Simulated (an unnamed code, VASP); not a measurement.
Two plane-wave programs on YLu2F3

```
CELL_PARAMETERS angstrom
3.51535 0.00000 0.00000
0.00000 3.51535 0.00000
0.00000 0.00000 9.53949
ATOMIC_POSITIONS crystal
Y 0.00000 0.00000 0.50000
Lu 0.00000 0.50000 0.16739
Lu 0.50000 0.00000 0.83261
F 0.50000 0.50000 0.00000
F 0.00000 0.00000 0.00000
F 0.50000 0.50000 0.50000
```

Change from the starting cell: species swapped into the Li3MnAs2 type (P-4m2, No. 115).

Alike in both runs: task relaxation of cell and atoms; functional PBE; k mesh 6 × 6 × 2; occupations gaussian, width 0.1 eV; no spin polarisation.

|  | VASP | unnamed code |
| --- | --- | --- |
| version | VASP 6.6.1 | unnamed code |
| potentials or method | VASP PAW PBE potentials, release 64 (Y_sv, Lu, F) | scalar-relativistic, plane waves, PAW |
| plane-wave cutoff (eV) | 600 | 420 |
| valence electrons in the cell | 82 | 82 |

The unnamed code gave:

```
gap on the k mesh at the Fermi level, each at its own relaxed structure (eV)  : none
relaxed volume (Å³/atom)                                                      : 19.63
relaxed length of the cell vector where the two differ most in proportion (Å) : 9.585
```

Question: What did VASP give for the same quantities?

Answer: gap on the k mesh at the Fermi level, each at its own relaxed structure (eV): none; relaxed volume (Å³/atom): 19.61; relaxed length of the cell vector where the two differ most in proportion (Å): 9.579.

A gap of «none» marks a metal or a gap that the smearing closes.

Spin-orbit coupling is off throughout.

Cost of the runs:

- unnamed code: 84 s of wall time on 1 thread of an Arm Neoverse V1, started by `dft run input.yaml --threads 1 --pin off --max-ram 2560MiB --backend cpu --events-out ev --progress --plain --runs-dir out`.

Each run was timed once on a shared host, so it is rough. The unnamed code's time covers its whole relaxation, of 5 steps. The unnamed code was a development build. These times show the scale of the cost.
